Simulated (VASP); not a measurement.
Crystal: MoS2.

```
Mo S
1.0
     1.58000    0.91221    6.15000
    -1.58000    0.91221    6.15000
     0.00000   -1.82443    6.15000
Mo S
1 2
Direct
  0.00000 0.00000 0.00000
  0.41700 0.41700 0.41700
  0.25000 0.25000 0.25000
```

* Program: VASP 6.6.1
* Task: relaxation of cell and atoms
* Functional: revPBE
* Dispersion: D4
* Potentials or basis: VASP PAW PBE potentials, release 64 (Mo_sv, S)
* Cutoff: 600 eV
* k mesh: 10 × 10 × 10
* Occupations: fermi-dirac, width 0.05 eV
* Spin: no spin polarisation

At the start: pressure -0.1 GPa; volume 17.73 Å³/atom.

Problem. Where does the relaxation end?

Solution. Over 23 steps the energy falls by 14.2 meV/atom and the volume is 16.66 Å³/atom (-6.0 %); space group R3m (No. 160, to 0.1 Å) before and after.

Step by step:
```
step  energy change (eV)  largest force (eV/Å)  pressure (GPa)  volume (Å³)
   1              0.0000                0.5126           -0.09        53.18
   2             -0.0082                0.1616           -2.19        53.10
   3             -0.0097                0.0838           -1.64        53.13
   4             -0.0167                0.1891            0.82        51.78
   5             -0.0168                0.1785            0.50        51.92
   6             -0.0265                0.1610            0.42        51.43
   7             -0.0389                0.3319            0.48        50.30
   8             -0.0395                0.4097            0.54        49.96
   9             -0.0401                0.2508           -0.78        49.82
  10             -0.0424                0.0763           -0.17        49.89
  11             -0.0425                0.0368            0.37        49.80
  12             -0.0426                0.0201            0.14        49.84
  13             -0.0426                0.0280            0.01        49.89
  14             -0.0426                0.0200            0.02        49.88
  15             -0.0426                0.0151            0.00        49.90
  16             -0.0426                0.0280           -0.10        49.98
  17             -0.0427                0.0228           -0.07        49.96
  18             -0.0427                0.0179           -0.05        49.96
  19             -0.0427                0.0136            0.02        49.97
  20             -0.0427                0.0140            0.04        49.97
  21             -0.0427                0.0138            0.01        49.97
  22             -0.0427                0.0139            0.03        49.97
  23             -0.0427                0.0050            0.02        49.98
```

Final structure:
```cif
data_structure
_symmetry_space_group_name_H-M 'P 1'
_symmetry_Int_Tables_number 1
_cell_length_a 6.1196
_cell_length_b 6.1196
_cell_length_c 6.1196
_cell_angle_alpha 29.755
_cell_angle_beta 29.755
_cell_angle_gamma 29.755
_cell_volume 49.98
loop_
_atom_site_label
_atom_site_type_symbol
_atom_site_fract_x
_atom_site_fract_y
_atom_site_fract_z
_atom_site_occupancy
Mo1 Mo 0.00007 0.00007 0.00007 1
S1 S 0.42253 0.42253 0.42253 1
S2 S 0.24440 0.24440 0.24440 1
```

Caveat: the PAW data sets were made with another functional, which shifts forces and pressure a little.

The revPBE+D4 cell relaxation behind this (3 atoms in its input) took 79 min on one MPI rank of AMD EPYC 7R13 (Zen 3). Launch command: `mpirun -np 1 vasp_std > vasp.out`. The host was shared with other jobs.
